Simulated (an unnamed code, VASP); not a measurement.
## One calculation of Zr2N, two programs

File INCAR:

```
SYSTEM = Zr2N
  ALGO = Normal
  DIPOL = 0.5 0.5 0.429
  EDIFF = 1E-6
  ENCUT = 520
  GGA = PE
  GGA_COMPAT = .False.
  IDIPOL = 3
  ISIF = 2
  ISMEAR = 0
  IVDW = 12
  LASPH = .True.
  LCHARG = .True.
  LDIPOL = .True.
  LELF = .True.
  LREAL = .False.
  LVACPOTAV = .True.
  LVHAR = .True.
  LWAVE = .False.
  NBANDS = 38
  NELM = 120
  NELMDL = -8
  PREC = Accurate
  SIGMA = 0.1
```

Contents of KPOINTS:

```
k-points
0
Gamma
  12 12 1
  0 0 0
```

Contents of POSCAR:

```
Zr2N
1.0
    3.2174033418      0.0000000000      0.0000000000
   -1.6087016709      2.7863530283      0.0000000000
    0.0000000000      0.0000000000     22.4910054321
Zr N
4 2
Direct
    0.3333333333      0.6666666667      0.3110355710
    0.6666666667      0.3333333333      0.2000799837
    1.1666666667      0.3333333333      0.6576409168
    0.8333333333      0.6666666667      0.5466853295
    0.0000000000      0.0000000000      0.2555577773
    1.5000000000      1.0000000000      0.6021631232
```

Input for the unnamed code:

```yaml
crystal:
  lattice:
    - [3.2174033418, 0.0, 0.0]
    - [-1.6087016709, 2.7863530283, 0.0]
    - [0.0, 0.0, 22.4910054321]
  atoms:
    - { symbol: Zr, position: [0.3333333333, 0.6666666667, 0.311035571] }
    - { symbol: Zr, position: [0.6666666667, 0.3333333333, 0.2000799837] }
    - { symbol: "N", position: [0.0, 0.0, 0.2555577773] }
    - { symbol: Zr, position: [1.1666666667, 0.3333333333, 0.6576409168] }
    - { symbol: Zr, position: [0.8333333333, 0.6666666667, 0.5466853295] }
    - { symbol: "N", position: [1.5, 1.0, 0.6021631232] }
basis:
  ecutwfc: 420
kpoints:
  mp_grid: { grid: [12, 12, 1] }
hamiltonian:
  xc: pbe
  pseudopotentials: { kind: paw, paw: { folder: soft_1 } }
  dispersion: d3bj
scf:
  occupations: { method: gaussian, width: 0.1 }
output:
  forces: true
  eigenvalues: true
efield:
  axis: 3
  dipole_correction: true
  ramp_width: 0.04
```

Alike in both runs: task single point; functional PBE; dispersion D3(BJ); k mesh 12 × 12 × 1; occupations gaussian, width 0.1 eV; no spin polarisation.

|  | VASP | unnamed code |
| --- | --- | --- |
| version | VASP 6.6.1 | unnamed code |
| potentials or method | VASP PAW PBE potentials, release 64 (Zr_sv, N) | scalar-relativistic, plane waves, PAW |
| plane-wave cutoff (eV) | 520 | 420 |
| valence electrons in the cell | 58 | 58 |

|  | VASP | unnamed code | unnamed code less VASP |
| --- | --- | --- | --- |
| gap on the k mesh at the Fermi level (eV) | none | none | - |
| rms of the force components (eV/Å) | 0.138 | 0.128 | -0.0096 |
| work function, face that differs most (eV) | 4.46 | 4.48 | +0.013 |

A gap of «none» marks a metal or a gap that the smearing closes. The unnamed code's warnings: vacuum density over bound.

How long it took:

|  | unnamed code | VASP |
| --- | --- | --- |
| wall time | 33 s | not given |
| run on | 1 thread | 1 core |
| processor | Arm Neoverse V1 | virtual AMD Turin |
| launch command | `dft run input.yaml --threads 1 --pin off --max-ram 3072MiB --backend cpu --events-out ev --progress --plain --runs-dir out` | `mpirun -np 1 vasp_std > vasp.out` |

Each run was timed once on a host shared with other jobs, which can slow it. A run may also have computed things that aren't shown. The unnamed code was a development build. These times show the scale of the cost.
